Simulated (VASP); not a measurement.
# YTi11O24 (a cell with a defect) in VASP: further runs, part 2 of 2

VASP 6.6.1. Earlier steps stand in the parts before.

### 3 Single point, PBE

INCAR

```
  ALGO = Normal
  EDIFF = 1E-6
  ENCUT = 520
  GGA = PE
  ISIF = 2
  ISMEAR = -1
  LASPH = True
  LCHARG = False
  LREAL = Auto
  LWAVE = False
  NBANDS = 168
  NELECT = 288.0
  NELM = 100
  PREC = Accurate
  SIGMA = 0.01
```

KPOINTS

```
k-points
0
Gamma
  3 3 2
```

POSCAR

```
YTi11O24
1.0
    4.5922000000      4.5922000000      0.0000000000
   -4.5922000000      4.5922000000      0.0000000000
    0.0000000000      0.0000000000      8.8722000000
Y Ti O
1 11 24
Direct
    0.0000000000      0.0000000000      0.0000000000
    0.0000000000      0.0000000000      0.3333333333
    0.0000000000      0.0000000000      0.6666666667
    0.5000000000      0.5000000000      0.0000000000
    0.5000000000      0.5000000000      0.3333333333
    0.5000000000      0.5000000000      0.6666666667
    0.5000000000      0.0000000000      0.1666666667
    0.5000000000      0.0000000000      0.5000000000
    0.5000000000      0.0000000000      0.8333333333
    0.0000000000      0.5000000000      0.1666666667
    0.0000000000      0.5000000000      0.5000000000
    0.0000000000      0.5000000000      0.8333333333
    0.3049600000      0.0000000000      0.0000000000
    0.3049600000      0.0000000000      0.3333333333
    0.3049600000      0.0000000000      0.6666666667
    0.8049600000      0.5000000000      0.0000000000
    0.8049600000      0.5000000000      0.3333333333
    0.8049600000      0.5000000000      0.6666666667
    0.5000000000      0.3049600000      0.1666666667
    0.5000000000      0.3049600000      0.5000000000
    0.5000000000      0.3049600000      0.8333333333
    0.0000000000      0.8049600000      0.1666666667
    0.0000000000      0.8049600000      0.5000000000
    0.0000000000      0.8049600000      0.8333333333
    0.6950400000      0.0000000000      0.0000000000
    0.6950400000      0.0000000000      0.3333333333
    0.6950400000      0.0000000000      0.6666666667
    0.1950400000      0.5000000000      0.0000000000
    0.1950400000      0.5000000000      0.3333333333
    0.1950400000      0.5000000000      0.6666666667
    0.5000000000      0.6950400000      0.1666666667
    0.5000000000      0.6950400000      0.5000000000
    0.5000000000      0.6950400000      0.8333333333
    0.0000000000      0.1950400000      0.1666666667
    0.0000000000      0.1950400000      0.5000000000
    0.0000000000      0.1950400000      0.8333333333
```

Potentials or basis: VASP PAW PBE potentials, release 64 (Y_sv, Ti_sv, O).

Run with:

```
cat potpaw_PBE.64/Y_sv/POTCAR potpaw_PBE.64/Ti_sv/POTCAR potpaw_PBE.64/O/POTCAR > POTCAR
mpirun -np 1 vasp_std > vasp.out
```

OUTCAR:

```text
EDIFF = 1E-6
   ENCUT = 520
   GGA = PE
   ISIF = 2
   ISMEAR = -1
   LASPH = True
   LREAL = Auto
   NELECT = 288.0
   NELM = 100
   PREC = Accurate

 ion  position               nearest neighbor table
   1  0.000  0.000  0.000-  22 1.95  24 1.95  34 1.95  36 1.95  13 1.98  25 1.98   2 2.96   3 2.96
                            10 3.57  12 3.57   7 3.57   9 3.57  10 3.57  12 3.57   7 3.57   9 3.57
   2  0.000  0.000  0.333-  22 1.95  34 1.95  23 1.95  35 1.95  14 1.98  26 1.98   1 2.96
   3  0.000  0.000  0.667-  24 1.95  36 1.95  35 1.95  23 1.95  15 1.98  27 1.98   1 2.96
   4  0.500  0.500  0.000-  19 1.95  21 1.95  31 1.95  33 1.95  16 1.98  28 1.98
   5  0.500  0.500  0.333-  19 1.95  31 1.95  20 1.95  32 1.95  17 1.98  29 1.98
   6  0.500  0.500  0.667-  21 1.95  33 1.95  32 1.95  20 1.95  18 1.98  30 1.98
   7  0.500  0.000  0.167-  14 1.95  26 1.95  25 1.95  13 1.95  19 1.98  31 1.98   1 3.57   1 3.57

   8  0.500  0.000  0.500-  14 1.95  15 1.95  26 1.95  27 1.95  20 1.98  32 1.98
   9  0.500  0.000  0.833-  15 1.95  27 1.95  25 1.95  13 1.95  21 1.98  33 1.98   1 3.57   1 3.57
[... 28 lines left out ...]
  35  0.000  0.195  0.500-   2 1.95   3 1.95  11 1.98
  36  0.000  0.195  0.833-   3 1.95   1 1.95  12 1.98

  LATTYP: Found a simple tetragonal cell.
 ALAT       =     6.4943515211
 C/A-ratio  =     1.3661410183

  Lattice vectors:

 A1 = (   4.5922000000,   4.5922000000,   0.0000000000)
 A2 = (  -4.5922000000,   4.5922000000,   0.0000000000)
 A3 = (   0.0000000000,   0.0000000000,   8.8722000000)

Analysis of symmetry for initial positions (statically):
=====================================================================
 Subroutine PRICEL returns:
 Original cell was already a primitive cell.

 Routine SETGRP: Setting up the symmetry group for a
 simple tetragonal supercell.

 Subroutine GETGRP returns: Found  8 space group operations
 (whereof  8 operations were pure point group operations)
 out of a pool of 16 trial point group operations.

The static configuration has the point symmetry D_2h.

Analysis of symmetry for dynamics (positions and initial velocities):
[... 188 lines left out ...]
   LHFCALC =     F    Hartree Fock is set to
   AEXX    =    0.0000 exact exchange contribution
   IVDW    =     0    specifies the selected vdW correction
   LEPSILON=     F    determine dielectric tensor
   LRPA    =     F    only Hartree local field effects (RPA)
 non-spin polarized calculation
  energy-cutoff  :      520.00
  volume of cell :      374.20
 maximum number of plane-waves:     10086
   NGX = 25   NGY = 25   NGZ = 33

 number of electron     287.9999974 magnetization

 Free energy of the ion-electron system (eV)
  ---------------------------------------------------
  ext. energy  EPLUGINS =         0.00000000
  ---------------------------------------------------
  free energy    TOTEN  =      -310.38475165 eV

  energy without entropy =     -310.38475165  energy(sigma->0) =     -310.38475165

 E-fermi :   5.0402     XC(G=0): -11.4753

 val. band max:        4.7466132680   @ k =   0.0000   0.0000   0.0000
 cond. band min:       6.4955897409   @ k =   0.0000   0.0000   0.0000
 fundamental gap:      1.7489764728
 Fermi energy:         5.0402059910

 k-point     1 :       0.0000    0.0000    0.0000
  band No.  band energies     occupation
      1     -52.3249      2.00000
      2     -52.2982      2.00000
      3     -52.2847      2.00000
      4     -52.2504      2.00000
      5     -52.2155      2.00000
      6     -52.0660      2.00000
[... 1261 lines left out ...]
    155       7.5320      0.00000
    156       7.6107      0.00000
 [bands above 156 left out]

------------------------ aborting loop because EDIFF is reached ----------------------------------------

  FORCE on cell =-STRESS in cart. coord.  units (eV):
  Direction    XX          YY          ZZ          XY          YZ          ZX
  --------------------------------------------------------------------------------------
  -------------------------------------------------------------------------------------
  Total       44.2547206     44.2547206     53.0364324      4.1171795      0.0000000      0.0000000
  in kB      189.4817027    189.4817027    227.0816170     17.6281799      0.0000000      0.0000000
  external PRESSURE =     202.0150075 kB  Pullay stress =       0.0000000 kB

 VOLUME and BASIS-vectors are now :
 -----------------------------------------------------------------------------
  energy-cutoff  :      520.00
  volume of cell :      374.20
      direct lattice vectors                 reciprocal lattice vectors
     4.592200000  4.592200000  0.000000000     0.108880275  0.108880275  0.000000000
    -4.592200000  4.592200000  0.000000000    -0.108880275  0.108880275  0.000000000
     0.000000000  0.000000000  8.872200000     0.000000000  0.000000000  0.112711616

 POSITION                                       TOTAL-FORCE (eV/Angst)
 -----------------------------------------------------------------------------------
      0.00000      0.00000      0.00000         0.000000      0.000000      0.000000
      0.00000      0.00000      2.95740         0.000000      0.000000     -0.784603
      0.00000      0.00000      5.91480         0.000000      0.000000      0.784603
      0.00000      4.59220      0.00000         0.000000      0.000000      0.000000
      0.00000      4.59220      2.95740         0.000000      0.000000     -0.155571
      0.00000      4.59220      5.91480         0.000000      0.000000      0.155571
[... 28 lines left out ...]
     -0.89566      0.89566      4.43610        -0.324485      0.324485     -0.000000
     -0.89566      0.89566      7.39350        -2.729960      2.729960     -5.054167
 -----------------------------------------------------------------------------------
    total drift:                               -0.000000      0.000000     -0.000000

  FREE ENERGIE OF THE ION-ELECTRON SYSTEM (eV)
  ---------------------------------------------------
  free  energy   TOTEN  =      -310.3847516533 eV

  energy  without entropy=     -310.3847516533  energy(sigma->0) =     -310.38475165
```

OSZICAR:

```text
N       E                     dE             d eps       ncg     rms          rms(c)
DAV:   1     0.489774496597E+04    0.48977E+04   -0.14055E+05  2688   0.204E+03
DAV:   2     0.753260502143E+03   -0.41445E+04   -0.39790E+04  2688   0.652E+02
DAV:   3    -0.307444089320E+03   -0.10607E+04   -0.10198E+04  3376   0.277E+02
DAV:   4    -0.406758787905E+03   -0.99315E+02   -0.98948E+02  3816   0.919E+01
[... 11 lines left out ...]
DAV:  16    -0.310384762027E+03    0.25932E-05   -0.22668E-04  3864   0.595E-02    0.417E-02
DAV:  17    -0.310384754440E+03    0.75872E-05   -0.42797E-05  3968   0.221E-02    0.242E-02
DAV:  18    -0.310384749999E+03    0.44408E-05   -0.32003E-05  3920   0.200E-02    0.808E-03
DAV:  19    -0.310384751610E+03   -0.16108E-05   -0.49441E-06  2896   0.755E-03    0.460E-03
DAV:  20    -0.310384751653E+03   -0.43019E-07   -0.70030E-07  1752   0.362E-03
   1 F= -.31038475E+03 E0= -.31038475E+03  d E =-.859231E-14
```

Wall time 9.7 min (1 thread of Intel Xeon 6975P-C (Granite Rapids), shared host); peak memory 0.6 GiB.

What came out:

| Item | Value |
| --- | --- |
| Free energy | -310.3848 eV |
| Largest force | 6.360 eV/Å |

Forces on the atoms (eV/Å):
```
Y    0.000  0.000  0.000
Ti   0.000  0.000 -0.785
Ti   0.000  0.000  0.785
Ti   0.000  0.000  0.000
Ti   0.000  0.000 -0.156
Ti   0.000  0.000  0.156
Ti   0.000  0.000 -1.405
Ti   0.000  0.000  0.000
Ti   0.000  0.000  1.405
Ti   0.000  0.000  0.035
Ti   0.000  0.000  0.000
Ti   0.000  0.000 -0.035
O    3.783  3.783  0.000
O   -0.009 -0.009  0.297
O   -0.009 -0.009 -0.297
O   -0.314 -0.314  0.000
O   -0.298 -0.298  0.211
O   -0.298 -0.298 -0.211
O   -0.058  0.058  0.078
O    0.061 -0.061  0.000
O   -0.058  0.058 -0.078
O    2.730 -2.730  5.054
O    0.324 -0.324  0.000
O    2.730 -2.730 -5.054
O   -3.783 -3.783  0.000
O    0.009  0.009  0.297
O    0.009  0.009 -0.297
O    0.314  0.314  0.000
O    0.298  0.298  0.211
O    0.298  0.298 -0.211
O    0.058 -0.058  0.078
O   -0.061  0.061  0.000
O    0.058 -0.058 -0.078
O   -2.730  2.730  5.054
O   -0.324  0.324  0.000
O   -2.730  2.730 -5.054
```

Levels at points of the mesh, in eV from the Fermi level:
```tsv
k point	band 142	band 143	band 144	band 145	band 146	band 147
(0.00, 0.00, 0.00)	-0.44	-0.37	-0.29	1.46	1.60	1.82
(0.00, 0.00, 0.50)	-0.53	-0.41	-0.37	1.91	1.91	1.95
```

Caveat: the cell carries a net charge on a neutralising background, which shifts energy and pressure; the cell is charged against a uniform background, so pressure and absolute levels hang on convention.
